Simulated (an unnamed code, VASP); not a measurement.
## HfCl2F2: VASP beside the unnamed code

```
Hf Cl F
1.0
     4.53557    0.00000    0.00000
    -2.26778    3.92792    0.00000
     0.00000    0.00000    4.80263
Hf Cl F
1 2 2
Cartesian
  2.2678 1.3093 2.4013
  0.0000 2.6186 0.0000
  2.2678 1.3093 0.0000
  0.0000 0.0000 1.3208
  0.0000 0.0000 3.4819
```

Change from the starting cell: species swapped into the La2Ni2I type (P-6m2, No. 187).

Alike in both runs: functional PBE; k mesh 12 × 12 × 6; occupations gaussian, width 0.1 eV; no spin polarisation.

The unnamed code relaxed the structure, and its values are those at the end. VASP's run is a single point on that final structure, the one shown.

```csv
,VASP,unnamed code
version,VASP 6.6.1,unnamed code
potentials or method,"VASP PAW PBE potentials, release 64 (Hf_pv, Cl, F)","scalar-relativistic, plane waves, PAW"
plane-wave cutoff (eV),520,420
valence electrons in the cell,38,54
```

The unnamed code gave:

| Item | Value |
| --- | --- |
| gap on the k mesh at the Fermi level (eV) | none |
| pressure (GPa) | 0.0 |

Q: Estimate VASP's values.

A: gap on the k mesh at the Fermi level (eV): none; pressure (GPa): -0.6.

A gap of «none» marks a metal or a gap that the smearing closes. With one functional, cell and mesh, what is left measures potentials, basis and numerics. VASP's potentials hold 38 valence electrons a cell and the unnamed code's 54, so a difference there can come from the potentials and not from the codes.

Spin-orbit coupling is off throughout.

Run times:

- unnamed code: 9.7 min of wall time on 1 thread of an Arm Neoverse V1, started by `dft run input.yaml --threads 1 --pin off --max-ram 2560MiB --backend cpu --events-out ev --progress --plain --runs-dir out`.

Each run was timed once on a host shared with other jobs, which can slow it. The unnamed code's time covers its whole relaxation, of 22 steps. The unnamed code was a development build. These times show the scale of the cost.
